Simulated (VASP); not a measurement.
# Mg7FeO8 (a cell with a defect) in VASP: single point with LDA

Aim: the single point of Mg7FeO8 (a cell with a defect) with LDA.

Everything below comes from runs of VASP 6.6.1. Logs are shortened: lines on timing, memory, paths and dates and some standing lists are left out, and cuts for length are marked.

## (1) The cell of the first run

The cell holds a defect, 16 atoms: a = 8.550 Å, b = 4.275 Å, c = 4.275 Å, α = 90.00°, β = 90.00°, γ = 90.00°.

## (2) Single point, LDA

The input, INCAR:

```
SYSTEM = Mg7FeO8
  PREC = Accurate
  ENCUT = 640
  EDIFF = 1E-6
  ISMEAR = 0
  SIGMA = 0.01
  LREAL = .FALSE.
  LASPH = .TRUE.
  NELM = 300
  ALGO = All
  ISIF = 2
  LWAVE = .FALSE.
  LCHARG = .FALSE.
  GGA = CA
  NBANDS = 49
  GGA_COMPAT = .FALSE.
  ISEARCH = 1
```

The input, KPOINTS:

```
Automatic mesh
0
G
  1 2 2
  0 0 0
```

The input, POSCAR:

```
Mg7FeO8
1.0
    8.5500000000      0.0000000000      0.0000000000
    0.0000000000      4.2750000000      0.0000000000
    0.0000000000      0.0000000000      4.2750000000
Mg O Fe
7 8 1
Direct
    0.0000000000      0.0000000000      0.0000000000
    0.5000000000      0.0000000000      0.0000000000
    0.5000000000      0.5000000000      0.5000000000
    0.2500000000      0.0000000000      0.5000000000
    0.7500000000      0.0000000000      0.5000000000
    0.2500000000      0.5000000000      0.0000000000
    0.7500000000      0.5000000000      0.0000000000
    0.2500000000      0.0000000000      0.0000000000
    0.7500000000      0.0000000000      0.0000000000
    0.2500000000      0.5000000000      0.5000000000
    0.7500000000      0.5000000000      0.5000000000
    0.0000000000      0.0000000000      0.5000000000
    0.5000000000      0.0000000000      0.5000000000
    0.0000000000      0.5000000000      0.0000000000
    0.5000000000      0.5000000000      0.0000000000
    0.0000000000      0.5000000000      0.5000000000
```

Potentials or basis: VASP PAW LDA potentials, release 64 (Mg, O, Fe).

Launch:

```bash
cat potpaw_LDA.64/Mg/POTCAR potpaw_LDA.64/O/POTCAR potpaw_LDA.64/Fe/POTCAR > POTCAR
mpirun -np 4 vasp_std > vasp.out
```

OUTCAR:

```text
SYSTEM = Mg7FeO8
   PREC = Accurate
   ENCUT = 640
   EDIFF = 1E-6
   ISMEAR = 0
   LREAL = .FALSE.
   LASPH = .TRUE.
   NELM = 300
   ISIF = 2
   GGA = CA

 ion  position               nearest neighbor table
   1  0.000  0.000  0.000-   8 2.14   9 2.14  12 2.14  14 2.14  12 2.14  14 2.14   6 3.02   7 3.02
                            16 3.02   4 3.02   5 3.02   4 3.02  16 3.02   6 3.02   7 3.02   5 3.02
   2  0.500  0.000  0.000-   8 2.14   9 2.14  13 2.14  15 2.14  13 2.14  15 2.14   4 3.02   5 3.02
                             6 3.02   3 3.02   4 3.02   5 3.02   7 3.02   3 3.02   6 3.02   7 3.02
   3  0.500  0.500  0.500-  10 2.14  11 2.14  13 2.14  15 2.14  15 2.14  13 2.14   4 3.02   5 3.02
                             6 3.02   2 3.02   6 3.02   7 3.02   7 3.02   2 3.02   4 3.02   5 3.02
   4  0.250  0.000  0.500-   8 2.14  10 2.14  12 2.14  13 2.14   8 2.14  10 2.14   3 3.02   6 3.02
                            16 3.02   1 3.02   2 3.02   6 3.02   1 3.02   3 3.02   6 3.02   2 3.02
   5  0.750  0.000  0.500-   9 2.14  11 2.14  12 2.14  13 2.14   9 2.14  11 2.14   3 3.02   7 3.02
                            16 3.02   1 3.02   2 3.02   7 3.02   1 3.02   3 3.02   7 3.02   2 3.02
   6  0.250  0.500  0.000-   8 2.14  10 2.14  14 2.14  15 2.14  10 2.14   8 2.14   3 3.02   4 3.02
                            16 3.02   3 3.02   4 3.02   1 3.02  16 3.02   1 3.02   2 3.02   4 3.02
   7  0.750  0.500  0.000-   9 2.14  11 2.14  14 2.14  15 2.14  11 2.14   9 2.14   3 3.02   5 3.02
                            16 3.02   3 3.02   5 3.02   1 3.02  16 3.02   1 3.02   2 3.02   5 3.02
   8  0.250  0.000  0.000-   1 2.14   2 2.14   4 2.14   6 2.14   4 2.14   6 2.14
   9  0.750  0.000  0.000-   1 2.14   2 2.14   5 2.14   7 2.14   5 2.14   7 2.14
  10  0.250  0.500  0.500-   3 2.14   4 2.14   6 2.14  16 2.14   6 2.14   4 2.14
  11  0.750  0.500  0.500-   3 2.14   5 2.14   7 2.14  16 2.14   7 2.14   5 2.14
  12  0.000  0.000  0.500-   1 2.14   4 2.14   5 2.14  16 2.14   1 2.14  16 2.14
  13  0.500  0.000  0.500-   2 2.14   3 2.14   4 2.14   5 2.14   2 2.14   3 2.14
  14  0.000  0.500  0.000-   1 2.14   6 2.14   7 2.14  16 2.14  16 2.14   1 2.14
  15  0.500  0.500  0.000-   2 2.14   3 2.14   6 2.14   7 2.14   3 2.14   2 2.14
  16  0.000  0.500  0.500-  10 2.14  11 2.14  12 2.14  14 2.14  14 2.14  12 2.14   4 3.02   5 3.02
                             6 3.02   1 3.02   6 3.02   7 3.02   7 3.02   1 3.02   4 3.02   5 3.02

  LATTYP: Found a simple tetragonal cell.
 ALAT       =     4.2750000000
 C/A-ratio  =     2.0000000000

  Lattice vectors:

 A1 = (   0.0000000000,   4.2750000000,   0.0000000000)
 A2 = (   0.0000000000,   0.0000000000,   4.2750000000)
 A3 = (   8.5500000000,   0.0000000000,   0.0000000000)

Analysis of symmetry for initial positions (statically):
=====================================================================
 Subroutine PRICEL returns:
 Original cell was already a primitive cell.

 Routine SETGRP: Setting up the symmetry group for a
 simple tetragonal supercell.

 Subroutine GETGRP returns: Found 16 space group operations
 (whereof 16 operations were pure point group operations)
[... 138 lines left out ...]
   EFERMI_NEDOS =   21; number of points for ismear=-14 and -15
   IALGO  =     58    algorithm
   IMIX   =      4    mixing-type and parameters
     AMIX     =   0.40;   BMIX     =  1.00
     AMIX_MAG =   1.60;   BMIX_MAG =  1.00
  volume/ion in A,a.u.               =       9.77        65.90
  Fermi-wavevector in a.u.,A,eV,Ry     =   1.252645  2.367156 21.349172  1.569120
  Thomas-Fermi vector in A             =   2.386536
   LORBIT       =      0    0 simple, 1 ext, 2 COOP (PROOUT), +10 PAW based schemes
   GGA     = CA    functional components
   LHFCALC =     F    Hartree Fock is set to
   AEXX    =    0.0000 exact exchange contribution
   IVDW    =     0    specifies the selected vdW correction
   LEPSILON=     F    determine dielectric tensor
   LRPA    =     F    only Hartree local field effects (RPA)
 non-spin polarized calculation
 Gauss-broadening in eV      SIGMA  =   0.01
  energy-cutoff  :      640.00
  volume of cell :      156.26
 maximum number of plane-waves:      5771
 NGX is ok and might be reduce to    70
   NGX = 35   NGY = 17   NGZ = 17

 number of electron      70.0000061 magnetization

 Free energy of the ion-electron system (eV)
  ---------------------------------------------------
  ext. energy  EPLUGINS =         0.00000000
  ---------------------------------------------------
  free energy    TOTEN  =      -108.88115263 eV

  energy without entropy =     -108.87655513  energy(sigma->0) =     -108.87885388

 E-fermi :   5.3903     XC(G=0): -11.5557

 val. band max:        5.3867718424   @ k =   0.0000   0.5000   0.5000
 cond. band min:       5.3960740631   @ k =   0.0000   0.5000   0.0000
 fundamental gap:      0.0093022206
 Fermi energy:         5.3903233186

 k-point     1 :       0.0000    0.0000    0.0000
  band No.  band energies     occupation
      1     -14.2916      2.00000
      2     -13.5907      2.00000
      3     -13.5564      2.00000
      4     -12.9002      2.00000
      5     -12.8619      2.00000
      6     -12.8067      2.00000
[... 139 lines left out ...]
     46      13.8811      0.00000
     47      13.8964      0.00000
 [bands above 47 left out]

------------------------ aborting loop because EDIFF is reached ----------------------------------------

  FORCE on cell =-STRESS in cart. coord.  units (eV):
  Direction    XX          YY          ZZ          XY          YZ          ZX
  --------------------------------------------------------------------------------------
  -------------------------------------------------------------------------------------
  Total      -17.5897590    -16.4025132    -16.4025132      0.0000000      0.0000000      0.0000000
  in kB     -180.3566324   -168.1832049   -168.1832049      0.0000000      0.0000000      0.0000000
  external PRESSURE =    -172.2410141 kB  Pullay stress =       0.0000000 kB

 VOLUME and BASIS-vectors are now :
 -----------------------------------------------------------------------------
  energy-cutoff  :      640.00
  volume of cell :      156.26
      direct lattice vectors                 reciprocal lattice vectors
     8.550000000  0.000000000  0.000000000     0.116959064  0.000000000  0.000000000
     0.000000000  4.275000000  0.000000000     0.000000000  0.233918129  0.000000000
     0.000000000  0.000000000  4.275000000     0.000000000  0.000000000  0.233918129

 POSITION                                       TOTAL-FORCE (eV/Angst)
 -----------------------------------------------------------------------------------
      0.00000      0.00000      0.00000         0.000000      0.000000      0.000000
      4.27500      0.00000      0.00000         0.000000      0.000000      0.000000
      4.27500      2.13750      2.13750         0.000000      0.000000      0.000000
      2.13750      0.00000      2.13750        -0.365842      0.000000      0.000000
      6.41250      0.00000      2.13750         0.365842      0.000000      0.000000
      2.13750      2.13750      0.00000        -0.365842      0.000000     -0.000000
[... 8 lines left out ...]
      4.27500      2.13750      0.00000         0.000000      0.000000      0.000000
      0.00000      2.13750      2.13750         0.000000      0.000000      0.000000
 -----------------------------------------------------------------------------------
    total drift:                                0.000000      0.000000      0.000000

  FREE ENERGIE OF THE ION-ELECTRON SYSTEM (eV)
  ---------------------------------------------------
  free  energy   TOTEN  =      -108.8811526322 eV

  energy  without entropy=     -108.8765593784  energy(sigma->0) =     -108.87885601
```

stdout:

```text
POSCAR found type information on POSCAR MgO Fe
 POSCAR found :  3 types and      16 ions
 scaLAPACK will be used
 LDA part: xc-table for (Slater(with rela. corr.)+CA(PZ))
[... 64 lines left out ...]
 gam= 0.404 g(H,U,f)=  0.127E-04 0.153E-05 0.340E-05 ort(H,U,f) =-0.541E-05-0.791E-06 0.590E-05
 gam= 0.404 trial= 0.340  step=  0.4978 mean=  0.3404
 gam= 1.364 g(H,U,f)=  0.931E-05 0.814E-06 0.139E-04 ort(H,U,f) = 0.151E-05-0.477E-06-0.907E-06
 gam= 1.364 trial= 0.356  step=  0.1922 mean=  0.3561
 gam= 0.173 g(H,U,f)=  0.374E-05 0.177E-06 0.252E-06 ort(H,U,f) = 0.900E-06-0.182E-06-0.596E-06
 gam= 0.173 trial= 0.340  step=  0.2950 mean=  0.3397
 gam= 1.144 g(H,U,f)=  0.197E-05 0.607E-06 0.219E-05 ort(H,U,f) = 0.145E-05 0.216E-06-0.165E-05
 gam= 1.144 trial= 0.335  step=  0.3713 mean=  0.3353
 final diagonalization occupied
```

Wall time 27 s (4 MPI ranks of Intel Xeon Platinum 8259CL at 2.50GHz (Skylake/Cascade Lake), shared host); peak memory 0.17 GiB.

Results:

```
Free energy            : -108.8812 eV
Pressure               : -17.2 GPa
Largest force          : 0.366 eV/Å
Band gap on the k mesh : zero (bands 35 and 36 overlap by 0.29 eV)
```

Forces on the atoms (eV/Å):
```
Mg   0.000  0.000  0.000
Mg   0.000  0.000  0.000
Mg   0.000  0.000  0.000
Mg  -0.366  0.000  0.000
Mg   0.366  0.000  0.000
Mg  -0.366  0.000  0.000
Mg   0.366  0.000  0.000
O    0.097  0.000  0.000
O   -0.097  0.000  0.000
O   -0.338  0.000  0.000
O    0.338  0.000  0.000
O    0.000  0.000  0.000
O    0.000  0.000  0.000
O    0.000  0.000  0.000
O    0.000  0.000  0.000
Fe   0.000  0.000  0.000
```

Levels at points of the mesh, in eV from the Fermi level:
```tsv
k point	band 33	band 34	band 35	band 36	band 37	band 38
(0.00, 0.00, 0.00)	-0.96	-0.59	-0.59	-0.17	0.09	1.39
(0.00, 0.50, 0.00)	-0.56	-0.17	-0.03	0.01	1.24	4.65
(0.00, 0.50, 0.50)	0.00	0.00	0.13	1.00	2.11	4.65
```

Caveat: the k points lie up to 0.73 Å⁻¹ apart; the run has no spin polarisation; semilocal functionals often make such compounds metallic where correlation or magnetic order opens a gap, which also shifts bond lengths.
